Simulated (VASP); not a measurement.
# Te2Pt in VASP: single point with PBEsol+D3(BJ)

Aim: the single point of Te2Pt with PBEsol+D3(BJ).

Everything below comes from runs of VASP 6.6.1. Logs are shortened: lines on timing, memory, paths and dates and some standing lists are left out, and cuts for length are marked.

## Step 1: The cell of the first run

The cell holds a slab with vacuum, 3 atoms: a = 3.938 Å, b = 3.938 Å, c = 26.340 Å, α = 90.00°, β = 90.00°, γ = 120.00°.

## Step 2: Single point, PBEsol+D3(BJ)

INCAR

```
SYSTEM = Te2Pt
  ALGO = Normal
  DIPOL = 0.5 0.5 0.329
  EDIFF = 1E-6
  ENCUT = 400
  GGA = PS
  GGA_COMPAT = .False.
  IDIPOL = 3
  ISIF = 2
  ISMEAR = 0
  IVDW = 12
  LASPH = .True.
  LCHARG = .True.
  LDIPOL = .True.
  LELF = .True.
  LREAL = .False.
  LVACPOTAV = .True.
  LVHAR = .True.
  LWAVE = .False.
  NBANDS = 18
  NELM = 120
  NELMDL = -8
  PREC = Accurate
  SIGMA = 0.04
```

KPOINTS

```
k-points
0
Gamma
  12 12 1
  0 0 0
```

POSCAR

```
Te2Pt
1.0
    3.9382096233      0.0000000000      0.0000000000
   -1.9691048117      3.4105895792      0.0000000000
    0.0000000000      0.0000000000     26.3400000000
Te Pt
2 1
Direct
    0.3333333333      0.6666666667      0.2766663576
    0.6666666667      0.3333333333      0.3818517286
    0.0000000000      0.0000000000      0.3293710640
```

Potentials or basis: VASP PAW PBE potentials, release 64 (Te, Pt).

Started as:

```console
> cat potpaw_PBE.64/Te/POTCAR potpaw_PBE.64/Pt/POTCAR > POTCAR
> mpirun -np 1 vasp_std > vasp.out
```

OUTCAR:

```text
SYSTEM = Te2Pt
   EDIFF = 1E-6
   ENCUT = 400
   GGA = PS
   ISIF = 2
   ISMEAR = 0
   IVDW = 12
   LASPH = .True.
   LREAL = .False.
   NELM = 120
   NELMDL = -8
   PREC = Accurate
 IVDW          = 12

 ion  position               nearest neighbor table
   1  0.333  0.667  0.277-   3 2.66   3 2.66   3 2.66   2 3.58   2 3.58   2 3.58
   2  0.667  0.333  0.382-   3 2.66   3 2.66   3 2.66   1 3.58   1 3.58   1 3.58
   3  0.000  0.000  0.329-   2 2.66   2 2.66   2 2.66   1 2.66   1 2.66   1 2.66

  LATTYP: Found a hexagonal cell.
 ALAT       =     3.9382096233
 C/A-ratio  =     6.6883184288

  Lattice vectors:

 A1 = (   3.9382096233,   0.0000000000,   0.0000000000)
 A2 = (  -1.9691048117,   3.4105895792,   0.0000000000)
 A3 = (   0.0000000000,   0.0000000000,  26.3400000000)

Analysis of symmetry for initial positions (statically):
=====================================================================
 Subroutine PRICEL returns:
 Original cell was already a primitive cell.

 Routine SETGRP: Setting up the symmetry group for a
 hexagonal supercell.

 Subroutine GETGRP returns: Found  6 space group operations
 (whereof  6 operations were pure point group operations)
 out of a pool of 24 trial point group operations.

The static configuration has the point symmetry C_3v.

Analysis of symmetry for dynamics (positions and initial velocities):
=====================================================================
 Subroutine PRICEL returns:
 Original cell was already a primitive cell.

 Routine SETGRP: Setting up the symmetry group for a
 hexagonal supercell.

 Subroutine GETGRP returns: Found  6 space group operations
 (whereof  6 operations were pure point group operations)
 out of a pool of 24 trial point group operations.

The dynamic configuration has the point symmetry C_3v.

 Subroutine INISYM returns: Found  6 space group operations
 (whereof  6 operations are pure point group operations),
 and found     1 'primitive' translations

----------------------------------------------------------------------------------------

                                     Primitive cell

  volume of cell :     353.7888

  direct lattice vectors                    reciprocal lattice vectors
     3.938209623  0.000000000  0.000000000     0.253922492  0.146602219  0.000000000
    -1.969104812  3.410589579  0.000000000     0.000000000  0.293204438  0.000000000
     0.000000000  0.000000000 26.340000000     0.000000000  0.000000000  0.037965072

  length of vectors
     3.938209623  3.938209623 26.340000000     0.293204438  0.293204438  0.037965072

  position of ions in fractional coordinates (direct lattice)
     0.333333333  0.666666667  0.276666358
     0.666666667  0.333333333  0.381851729
     0.000000000  0.000000000  0.329371064

  ion indices of the primitive-cell ions
   primitive index   ion index
                 1           1
                 2           2
                 3           3

----------------------------------------------------------------------------------------

 KPOINTS: k-points

Automatic generation of k-mesh.
 Grid dimensions read from file:
 generate k-points for:   12   12    1

 Generating k-lattice:

  Cartesian coordinates                     Fractional coordinates (reciprocal lattice)
     0.021160208  0.012216852  0.000000000     0.083333333  0.000000000  0.000000000
     0.000000000  0.024433703  0.000000000     0.000000000  0.083333333  0.000000000
     0.000000000  0.000000000  0.037965072     0.000000000  0.000000000  1.000000000

  Length of vectors
     0.024433703  0.024433703  0.037965072

  Shift w.r.t. Gamma in fractional coordinates (k-lattice)
     0.000000000  0.000000000  0.000000000

 Subroutine IBZKPT returns following result:
 ===========================================

 Found     19 irreducible k-points:

 Following reciprocal coordinates:
            Coordinates               Weight
  0.000000  0.000000  0.000000      1.000000
  0.083333 -0.000000  0.000000      6.000000
  0.166667 -0.000000  0.000000      6.000000
  0.250000 -0.000000  0.000000      6.000000
  0.333333 -0.000000  0.000000      6.000000
  0.416667  0.000000  0.000000      6.000000
[... 11 lines left out ...]
  0.333333  0.250000  0.000000     12.000000
  0.333333  0.333333  0.000000      2.000000
   k-points           NKPTS =     19   k-points in BZ     NKDIM =     19   number of bands    NBANDS=     18
   number of dos      NEDOS =    301   number of ions     NIONS =      3
   total plane-waves  NPLWV = 141120
   dimension x,y,z NGX =    28 NGY =   28 NGZ =  180
   dimension x,y,z NGXF=    56 NGYF=   56 NGZF=  360
   ions per type =               2   1
   NGX,Y,Z   is equivalent  to a cutoff of  11.82, 11.82, 11.36 a.u.
   NGXF,Y,Z  is equivalent  to a cutoff of  23.64, 23.64, 22.72 a.u.
 SYSTEM =  Te2Pt
   PREC   = accura    normal or accurate (medium, high low for compatibility)
   ISTART =      0    job   : 0-new  1-cont  2-samecut
   ICHARG =      2    charge: 1-file 2-atom 10-const
   ISPIN  =      1    spin polarized calculation?
   LNONCOLLINEAR =      F non collinear calculations
   LSORBIT =      F    spin-orbit coupling
   LASPH  =      T    aspherical Exc in radial PAW
   ENCUT  =  400.0 eV  29.40 Ry    5.42 a.u.   6.42  6.42 42.95*2*pi/ulx,y,z
   NELM   =    120;   NELMIN=  2; NELMDL= -8     # of ELM steps
   EDIFF  = 0.1E-05   stopping-criterion for ELM
   LREAL  =      F    real-space projection
   EDIFFG = 0.1E-04   stopping-criterion for IOM
   NSW    =      0    number of steps for IOM
   IBRION =     -1    ionic relax: 0-MD 1-quasi-New 2-CG
   NFREE  =      0    steps in history (QN), initial steepest desc. (CG)
   ISIF   =      2    stress and relaxation
   ISYM   =      2    0-nonsym 1-usesym 2-fastsym
   POTIM  = 0.5000    time-step for ionic-motion
   TEBEG  =    0.0;   TEEND  =   0.0 temperature during run
   PSTRESS=    0.0 pullay stress
   NELECT =      22.0000    total number of electrons
   NUPDOWN=      -1.0000    fix difference up-down
   EMIN   =  10.00;   EMAX   =-10.00  energy-range for DOS
   EFERMI =   0.00;   METHOD = LEGACY
   ISMEAR =     0;   SIGMA  =   0.04  broadening in eV -4-tet -1-fermi 0-gaus
   EFERMI_NEDOS =   21; number of points for ismear=-14 and -15
   IALGO  =     38    algorithm
   IMIX   =      4    mixing-type and parameters
     AMIX     =   0.40;   BMIX     =  1.00
     AMIX_MAG =   1.60;   BMIX_MAG =  1.00
  volume/ion in A,a.u.               =     117.93       795.83
  Fermi-wavevector in a.u.,A,eV,Ry     =   0.648586  1.225650  5.723482  0.420664
  Thomas-Fermi vector in A             =   1.717267
   LORBIT       =      0    0 simple, 1 ext, 2 COOP (PROOUT), +10 PAW based schemes
   GGA     = PS    functional components
   LHFCALC =     F    Hartree Fock is set to
   AEXX    =    0.0000 exact exchange contribution
   IVDW    =    12    specifies the selected vdW correction
   LEPSILON=     F    determine dielectric tensor
   LRPA    =     F    only Hartree local field effects (RPA)
 non-spin polarized calculation
 Gauss-broadening in eV      SIGMA  =   0.04
  energy-cutoff  :      400.00
  volume of cell :      353.79
 maximum number of plane-waves:      6473
 NGX is ok and might be reduce to    28
   NGX = 13   NGY = 13   NGZ = 85

 dipolmoment           0.000000      0.000000     -0.000000 electrons x Angstroem

 number of electron      21.9999999 magnetization

 dipolmoment           0.000000      0.000000      0.000199 electrons x Angstroem

 Free energy of the ion-electron system (eV)
  ---------------------------------------------------
  ext. energy  EPLUGINS =         0.00000000
  ---------------------------------------------------
  free energy    TOTEN  =       -14.97101224 eV

  energy without entropy =      -14.97101224  energy(sigma->0) =      -14.97101224

 E-fermi :  -1.8186     XC(G=0):  -2.7283

 val. band max:       -2.0274813804   @ k =   0.0000   0.0000   0.0000
 cond. band min:      -1.3766952772   @ k =   0.2500   0.2500   0.0000
 fundamental gap:      0.6507861032
 Fermi energy:        -1.8185772106

 k-point     1 :       0.0000    0.0000    0.0000
  band No.  band energies     occupation
      1     -15.2794      2.00000
      2     -13.1445      2.00000
      3      -7.4576      2.00000
      4      -7.4251      2.00000
      5      -7.4251      2.00000
      6      -5.6230      2.00000
[... 10 lines left out ...]
     17       2.7241      0.00000
     18       3.3581      0.00000

 k-point     2 :       0.0833   -0.0000    0.0000
  band No.  band energies     occupation
      1     -15.1985      2.00000
      2     -13.1407      2.00000
      3      -7.4513      2.00000
      4      -7.3872      2.00000
      5      -7.3861      2.00000
      6      -5.6908      2.00000
[... 10 lines left out ...]
     17       2.8348      0.00000
     18       3.4165      0.00000

 k-point     3 :       0.1667   -0.0000    0.0000
  band No.  band energies     occupation
      1     -14.9630      2.00000
      2     -13.1331      2.00000
      3      -7.4977      2.00000
      4      -7.2819      2.00000
      5      -7.1890      2.00000
      6      -5.9433      2.00000
[... 10 lines left out ...]
     17       3.1368      0.00000
     18       3.5001      0.00000

 k-point     4 :       0.2500   -0.0000    0.0000
  band No.  band energies     occupation
      1     -14.5966      2.00000
      2     -13.1315      2.00000
      3      -7.5306      2.00000
      4      -7.1548      2.00000
      5      -6.9431      2.00000
      6      -6.4155      2.00000
[... 10 lines left out ...]
     17       3.5882      0.00000
     18       3.9088      0.00000

 k-point     5 :       0.3333   -0.0000    0.0000
  band No.  band energies     occupation
      1     -14.1498      2.00000
      2     -13.1495      2.00000
      3      -7.7890      2.00000
      4      -7.0667      2.00000
      5      -6.9947      2.00000
      6      -6.3918      2.00000
[... 10 lines left out ...]
     17       3.7428      0.00000
     18       4.2335      0.00000

 k-point     6 :       0.4167    0.0000    0.0000
  band No.  band energies     occupation
      1     -13.7140      2.00000
      2     -13.2087      2.00000
      3      -8.3436      2.00000
      4      -7.0389      2.00000
      5      -6.7773      2.00000
      6      -6.2007      2.00000
[... 10 lines left out ...]
     17       4.2766      0.00000
     18       4.9338      0.00000

 k-point     7 :       0.5000   -0.0000    0.0000
  band No.  band energies     occupation
      1     -13.4539      2.00000
      2     -13.3106      2.00000
      3      -8.5946      2.00000
      4      -7.0368      2.00000
      5      -6.4596      2.00000
      6      -6.3249      2.00000
[... 10 lines left out ...]
     17       4.3269      0.00000
     18       5.2816      0.00000

 k-point     8 :       0.0833    0.0833    0.0000
  band No.  band energies     occupation
      1     -15.0402      2.00000
      2     -13.1349      2.00000
      3      -7.4805      2.00000
      4      -7.3226      2.00000
      5      -7.2517      2.00000
      6      -5.7953      2.00000
[... 10 lines left out ...]
     17       3.2180      0.00000
     18       3.2784      0.00000
[... 124 lines left out ...]
     17       4.4653      0.00000
     18       4.5510      0.00000

 k-point    15 :       0.3333    0.1667    0.0000
  band No.  band energies     occupation
      1     -13.5830      2.00000
      2     -13.1913      2.00000
      3      -8.1435      2.00000
      4      -7.2552      2.00000
      5      -6.7089      2.00000
      6      -6.1291      2.00000
[... 10 lines left out ...]
     17       4.7386      0.00000
     18       4.9288      0.00000

 k-point    16 :       0.4167    0.1667    0.0000
  band No.  band energies     occupation
      1     -13.3426      2.00000
      2     -13.2860      2.00000
      3      -8.3663      2.00000
      4      -7.2413      2.00000
      5      -6.6123      2.00000
      6      -6.0887      2.00000
[... 10 lines left out ...]
     17       4.7224      0.00000
     18       4.7905      0.00000

 k-point    17 :       0.2500    0.2500    0.0000
  band No.  band energies     occupation
      1     -13.6108      2.00000
      2     -13.1667      2.00000
      3      -7.8747      2.00000
      4      -7.3368      2.00000
      5      -6.9032      2.00000
      6      -6.1387      2.00000
[... 10 lines left out ...]
     17       5.1269      0.00000
     18       5.1462      0.00000

 k-point    18 :       0.3333    0.2500    0.0000
  band No.  band energies     occupation
      1     -13.3369      2.00000
      2     -13.2096      2.00000
      3      -8.0885      2.00000
      4      -7.3319      2.00000
      5      -7.0529      2.00000
      6      -6.0044      2.00000
[... 10 lines left out ...]
     17       5.1646      0.00000
     18       5.5040      0.00000

 k-point    19 :       0.3333    0.3333    0.0000
  band No.  band energies     occupation
      1     -13.2329      2.00000
      2     -13.2236      2.00000
      3      -7.9651      2.00000
      4      -7.3647      2.00000
      5      -7.3604      2.00000
      6      -5.9365      2.00000
[... 10 lines left out ...]
     17       5.1649      0.00000
     18       5.5289      0.00000

------------------------ aborting loop because EDIFF is reached ----------------------------------------

 Edisp (eV)   -0.87681

 E8    (eV) :    -0.6176

  FORCE on cell =-STRESS in cart. coord.  units (eV):
  Direction    XX          YY          ZZ          XY          YZ          ZX
  --------------------------------------------------------------------------------------
  -------------------------------------------------------------------------------------
  Total      -0.16499    -0.16499     0.09492     0.00000     0.00000    -0.00000
  in kB      -0.74716    -0.74716     0.42987     0.00000     0.00000    -0.00000
  external pressure =       -0.35 kB  Pullay stress =        0.00 kB

 VOLUME and BASIS-vectors are now :
 -----------------------------------------------------------------------------
  energy-cutoff  :      400.00
  volume of cell :      353.79
      direct lattice vectors                 reciprocal lattice vectors
     3.938209623  0.000000000  0.000000000     0.253922492  0.146602219  0.000000000
    -1.969104812  3.410589579  0.000000000     0.000000000  0.293204438  0.000000000
     0.000000000  0.000000000 26.340000000     0.000000000  0.000000000  0.037965072

 POSITION                                       TOTAL-FORCE (eV/Angst)
 -----------------------------------------------------------------------------------
     -0.00000      2.27373      7.28739         0.000000     -0.000000     -0.021180
      1.96910      1.13686     10.05797        -0.000000     -0.000000      0.062571
      0.00000      0.00000      8.67563         0.000000      0.000000     -0.041390
 -----------------------------------------------------------------------------------
    total drift:                               -0.000000      0.000000     -0.000055

  FREE ENERGIE OF THE ION-ELECTRON SYSTEM (eV)
  ---------------------------------------------------
  free  energy   TOTEN  =       -15.8478251687 eV

  energy  without entropy=      -15.8478251687  energy(sigma->0) =      -15.84782517

 vacuum level on the upper side and lower side of the slab         2.680         2.678
```

Wall time 5.7 min (1 thread of Intel Xeon 8481C, shared host); peak memory 0.42 GiB.

What came out:

```
Free energy                : -15.8478 eV
Largest force              : 0.063 eV/Å
Band gap on the k mesh     : 0.65 eV (least direct gap 1.27 eV)
Dispersion energy per atom : -0.292 eV
```

Forces on the atoms (eV/Å):
```
Te   0.000  0.000 -0.021
Te   0.000  0.000  0.063
Pt   0.000  0.000 -0.041
```

Levels at points of the mesh, in eV from the valence-band top:
| k point | band 9 | band 10 | band 11 | band 12 | band 13 | band 14 |
| --- | --- | --- | --- | --- | --- | --- |
| (0.00, 0.00, 0.00) | -0.83 | 0.00 | 0.00 | 2.46 | 2.46 | 3.87 |
| (0.50, 0.00, 0.00) | -2.75 | -2.20 | -1.83 | 1.68 | 2.13 | 3.12 |

Caveat: the PAW data sets were made with another functional, which shifts forces and pressure a little; spin-orbit coupling is left out, which moves the levels of the heavy elements.
